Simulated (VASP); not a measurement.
# GaN (Imm2) in VASP: notebook

GaN is run at these levels: PBEsol; tasks: relaxation of the atoms.

Everything below comes from runs of VASP 6.6.1. Logs are shortened: lines on timing, memory, paths and dates and some standing lists are left out, and cuts for length are marked.

## (1) The cell of the first run

Symmetry: Imm2, No. 44, orthorhombic system. Conventional cell: a = 3.149 Å, b = 3.178 Å, c = 4.524 Å, α = 90.00°, β = 90.00°, γ = 90.00°. Ga (site symmetry mm2) has 4 N at 1.94 to 1.95 Å within 2.6 Å. N (site symmetry mm2) has 4 Ga at 1.94 to 1.95 Å within 2.6 Å.

## (2) Relaxation of the atoms, PBEsol (strained cell)

File INCAR:

```
SYSTEM = GaN
PREC     = Accurate       ! precision mode
ENCUT    = 520            ! plane-wave cutoff, eV
EDIFF    = 1E-7           ! SCF threshold, eV
ISMEAR   = 0              ! smearing method
SIGMA    = 0.02           ! smearing width, eV
LREAL    = .False.        ! projectors in reciprocal space
LASPH    = .True.         ! aspherical terms in the spheres
NELM     = 120            ! most SCF steps
ALGO     = Normal         ! electronic algorithm
ISIF     = 2              ! what is computed and relaxed
LWAVE    = .False.        ! write WAVECAR
LCHARG   = .False.        ! write CHGCAR
GGA      = PS             ! functional
IBRION   = 2              ! ionic algorithm
NSW      = 60             ! ionic steps
EDIFFG   = -0.002         ! ionic threshold
GGA_COMPAT= .False.      
NELMIN   = 4
```

File KPOINTS:

```
regular mesh
0
Gamma
  10 10 10
  0 0 0
```

File POSCAR:

```
GaN
1.0
   -0.0103530228      2.2370124600      2.2622047046
    2.2370124600     -0.0103530228      2.2622047046
    2.2266594371      2.2266594371      0.0000000000
Ga N
1 1
Direct
   -0.0007015898     -0.0007015898      0.0007015898
    0.2507015898      0.2507015898      0.2492984102
```

Potentials or basis: VASP PAW PBE potentials, release 64 (Ga_d, N).

On the command line:

```sh
$ cat potpaw_PBE.64/Ga_d/POTCAR potpaw_PBE.64/N/POTCAR > POTCAR
$ mpirun -np 1 vasp_std > vasp.out
```

OUTCAR:

```text
SYSTEM = GaN
   PREC = Accurate
   ENCUT = 520
   EDIFF = 1E-7
   ISMEAR = 0
   LREAL = .False.
   LASPH = .True.
   NELM = 120
   ISIF = 2
   GGA = PS
   IBRION = 2
   NSW = 60
   EDIFFG = -0.002
   NELMIN = 4

 ion  position               nearest neighbor table
   1  0.999  0.999  0.001-   2 1.94   2 1.94   2 1.95   2 1.95
   2  0.251  0.251  0.249-   1 1.94   1 1.94   1 1.95   1 1.95

  LATTYP: Found a body centered orthorhombic cell.
 ALAT       =     3.1489719747
 B/A-ratio  =     1.0092991525
 C/A-ratio  =     1.4367893540

  Lattice vectors:

 A1 = (  -2.2370124599,   0.0103530229,   2.2622047046)
 A2 = (   2.2370124600,  -0.0103530228,   2.2622047046)
 A3 = (  -0.0103530229,   2.2370124599,  -2.2622047046)

Analysis of symmetry for initial positions (statically):
=====================================================================
 Subroutine PRICEL returns:
 Original cell was already a primitive cell.

 Routine SETGRP: Setting up the symmetry group for a
 body centered orthorhombic supercell.

 Subroutine GETGRP returns: Found  4 space group operations
 (whereof  4 operations were pure point group operations)
 out of a pool of  8 trial point group operations.

The static configuration has the point symmetry C_2v.

Analysis of symmetry for dynamics (positions and initial velocities):
=====================================================================
 Subroutine PRICEL returns:
 Original cell was already a primitive cell.

 Routine SETGRP: Setting up the symmetry group for a
 body centered orthorhombic supercell.

 Subroutine GETGRP returns: Found  4 space group operations
 (whereof  4 operations were pure point group operations)
 out of a pool of  8 trial point group operations.

The dynamic configuration has the point symmetry C_2v.

 Subroutine INISYM returns: Found  4 space group operations
 (whereof  4 operations are pure point group operations),
 and found     1 'primitive' translations

----------------------------------------------------------------------------------------

                                     Primitive cell

  volume of cell :      22.6407

  direct lattice vectors                    reciprocal lattice vectors
    -0.010353023  2.237012460  2.262204705    -0.222482726  0.222482726  0.221023323
[... 95 lines left out ...]
   TEBEG  =    0.0;   TEEND  =   0.0 temperature during run
   PSTRESS=    0.0 pullay stress
   NELECT =      18.0000    total number of electrons
   NUPDOWN=      -1.0000    fix difference up-down
   EMIN   =  10.00;   EMAX   =-10.00  energy-range for DOS
   EFERMI =   0.00;   METHOD = LEGACY
   ISMEAR =     0;   SIGMA  =   0.02  broadening in eV -4-tet -1-fermi 0-gaus
   EFERMI_NEDOS =   21; number of points for ismear=-14 and -15
   IALGO  =     38    algorithm
   IMIX   =      4    mixing-type and parameters
     AMIX     =   0.40;   BMIX     =  1.00
     AMIX_MAG =   1.60;   BMIX_MAG =  1.00
  volume/ion in A,a.u.               =      11.32        76.39
  Fermi-wavevector in a.u.,A,eV,Ry     =   1.516594  2.865946 31.294161  2.300056
  Thomas-Fermi vector in A             =   2.625962
   LORBIT       =      0    0 simple, 1 ext, 2 COOP (PROOUT), +10 PAW based schemes
   GGA     = PS    functional components
   LHFCALC =     F    Hartree Fock is set to
   AEXX    =    0.0000 exact exchange contribution
   IVDW    =     0    specifies the selected vdW correction
   LEPSILON=     F    determine dielectric tensor
   LRPA    =     F    only Hartree local field effects (RPA)
 conjugate gradient relaxation of ions
 non-spin polarized calculation
 Gauss-broadening in eV      SIGMA  =   0.02
  energy-cutoff  :      520.00
  volume of cell :       22.64
 maximum number of plane-waves:       620
   NGX = 11   NGY = 11   NGZ = 11

 number of electron      18.0000010 magnetization

 Free energy of the ion-electron system (eV)
  ---------------------------------------------------
  ext. energy  EPLUGINS =         0.00000000
  ---------------------------------------------------
  free energy    TOTEN  =       -13.12057697 eV

  energy without entropy =      -13.12057697  energy(sigma->0) =      -13.12057697

 E-fermi :   5.4692     XC(G=0): -11.9605

 val. band max:        5.3186891129   @ k =   0.0000   0.0000   0.0000
 cond. band min:       7.0186707459   @ k =   0.0000   0.0000   0.0000
 fundamental gap:      1.6999816330
 Fermi energy:         5.4691525260

 k-point     1 :       0.0000    0.0000    0.0000
  band No.  band energies     occupation
      1     -10.7574      2.00000
      2      -8.1535      2.00000
      3      -8.1428      2.00000
      4      -8.1393      2.00000
      5      -7.8096      2.00000
      6      -7.8086      2.00000
      7       5.2320      2.00000
      8       5.2547      2.00000
      9       5.3187      2.00000
     10       7.0187      0.00000
     11      15.4234      0.00000
     12      15.5618      0.00000
     13      15.6374      0.00000
[... 354 lines left out ...]
  band No.  band energies     occupation
      1      -9.7149      2.00000
      2      -8.0115      2.00000
      3      -7.9089      2.00000
      4      -7.9072      2.00000
      5      -7.7484      2.00000
      6      -6.9360      2.00000
      7       0.1308      2.00000
      8       2.7098      2.00000
      9       3.1743      2.00000
     10       9.6658      0.00000
     11      12.4960      0.00000
     12      15.9274      0.00000
     13      18.2336      0.00000

 [... further k-points ...]

------------------------ aborting loop because EDIFF is reached ----------------------------------------

  FORCE on cell =-STRESS in cart. coord.  units (eV):
  Direction    XX          YY          ZZ          XY          YZ          ZX
  --------------------------------------------------------------------------------------
  -------------------------------------------------------------------------------------
  Total        0.1640241      0.1640241     -0.0386496      0.2029974     -0.0000000     -0.0000000
  in kB       11.6072354     11.6072354     -2.7350565     14.3651982     -0.0000000     -0.0000000
  external PRESSURE =       6.8264714 kB  Pullay stress =       0.0000000 kB

 VOLUME and BASIS-vectors are now :
 -----------------------------------------------------------------------------
  energy-cutoff  :      520.00
  volume of cell :       22.64
      direct lattice vectors                 reciprocal lattice vectors
    -0.010353023  2.237012460  2.262204705    -0.222482726  0.222482726  0.221023323
     2.237012460 -0.010353023  2.262204705     0.222482726 -0.222482726  0.221023323
     2.226659437  2.226659437  0.000000000     0.224551627  0.224551627 -0.221023323

 POSITION                                       TOTAL-FORCE (eV/Angst)
 -----------------------------------------------------------------------------------
      2.22666      2.22666      4.52124         0.000000      0.000000      0.000316
      1.11333      1.11333      1.13428        -0.000000     -0.000000     -0.000316
 -----------------------------------------------------------------------------------
    total drift:                                0.000003      0.000003     -0.000006

  FREE ENERGIE OF THE ION-ELECTRON SYSTEM (eV)
  ---------------------------------------------------
  free  energy   TOTEN  =       -13.1205769745 eV

  energy  without entropy=      -13.1205769745  energy(sigma->0) =      -13.12057697

 reached required accuracy - stopping structural energy minimisation
```

CONTCAR:

```text
GaN
   1.00000000000000
    -0.0103530228000000    2.2370124599999999    2.2622047045999998
     2.2370124599999999   -0.0103530228000000    2.2622047045999998
     2.2266594370999999    2.2266594370999999    0.0000000000000000
  Ga              N
     1     1
Direct
     0.9992984101999980    0.9992984101999980    0.0007015898000020
     0.2507015898000020    0.2507015898000020    0.2492984101999980

  0.00000000E+00  0.00000000E+00  0.00000000E+00
  0.00000000E+00  0.00000000E+00  0.00000000E+00
```

Run time: 41 s. Hardware: 1 thread of Oxide Virtual Turin-like, shared host; peak memory 0.14 GiB.

Results:

* Free energy: -13.1206 eV
* Pressure after relaxing: 0.7 GPa
* Band gap on the k mesh: 1.70 eV

Stress tensor (GPa, compression positive):
```
 1.16  1.44  0.00
 1.44  1.16  0.00
 0.00  0.00 -0.27
```

Final structure:
```
Ga N
1.0
    -0.01035    2.23701    2.26220
     2.23701   -0.01035    2.26220
     2.22666    2.22666    0.00000
Ga N
1 1
Direct
  0.99930 0.99930 0.00070
  0.25070 0.25070 0.24930
```

Caveat: the cell differs from its parent crystal (strained cell); the PAW data sets were made with another functional, which shifts forces and pressure a little.

## (3) Relaxation of the atoms, PBEsol (strained cell)

File INCAR:

```
ALGO = Normal
EDIFF = 1E-7
EDIFFG = -0.002
ENCUT = 520
GGA = PS
GGA_COMPAT = False
IBRION = 2
ISIF = 2
ISMEAR = 0
LASPH = True
LCHARG = False
LREAL = False
LWAVE = False
NELM = 120
NELMIN = 4
NSW = 60
PREC = Accurate
SIGMA = 0.02
```

File KPOINTS:

```
k-points
0
Gamma
  10 10 10
```

File POSCAR:

```
GaN
1.0
   -0.0119184693      2.2385779064      2.2648387205
    2.2385779064     -0.0119184693      2.2648387205
    2.2266594371      2.2266594371      0.0000000000
Ga N
1 1
Direct
   -0.0006039471     -0.0006039471      0.0006039471
    0.2506039471      0.2506039471      0.2493960529
```

Potentials or basis: VASP PAW PBE potentials, release 64 (Ga_d, N).

On the command line:

```sh
$ cat potpaw_PBE.64/Ga_d/POTCAR potpaw_PBE.64/N/POTCAR > POTCAR
$ mpirun -np 1 vasp_std > vasp.out
```

Wall time 45 s (1 thread of Oxide Virtual Turin-like, shared host); peak memory 0.15 GiB.

It converged, with:

* Free energy: -13.1204 eV
* Energy gained by relaxing: 0.0 meV/atom
* Ionic steps: 3
* Pressure after relaxing: 0.2 GPa
* Band gap on the k mesh: 1.68 eV

Stress tensor (GPa, compression positive):
```
 0.72  1.65  0.00
 1.65  0.72  0.00
 0.00  0.00 -0.78
```

Final structure:
```xyz
2
Lattice="-0.0119 2.2386 2.2648 2.2386 -0.0119 2.2648 2.2267 2.2267 0.0000" Properties=species:S:1:pos:R:3 pbc="T T T"
Ga    2.2267    2.2267    4.5261
N     1.1133    1.1133    1.1360
```

Levels at points of the mesh, in eV from the valence-band top:
```tsv
k point	band 6	band 7	band 8	band 9	band 10	band 11	band 12	band 13
(0.00, 0.00, 0.00)	-13.13	-0.09	-0.07	0.00	1.68	10.07	10.22	10.31
(0.50, 0.00, 0.00)	-11.90	-7.25	-1.09	-0.95	4.61	8.60	10.21	10.42
(0.50, 0.50, 0.00)	-11.50	-6.36	-2.83	-2.68	3.22	6.69	11.47	13.90
(0.00, 0.00, 0.50)	-11.86	-7.20	-1.09	-1.04	4.51	8.63	10.13	10.26
(0.50, 0.00, 0.50)	-11.43	-6.23	-2.85	-2.85	3.15	6.49	11.63	13.75
```

Caveat: the cell differs from its parent crystal (strained cell); the PAW data sets were made with another functional, which shifts forces and pressure a little.
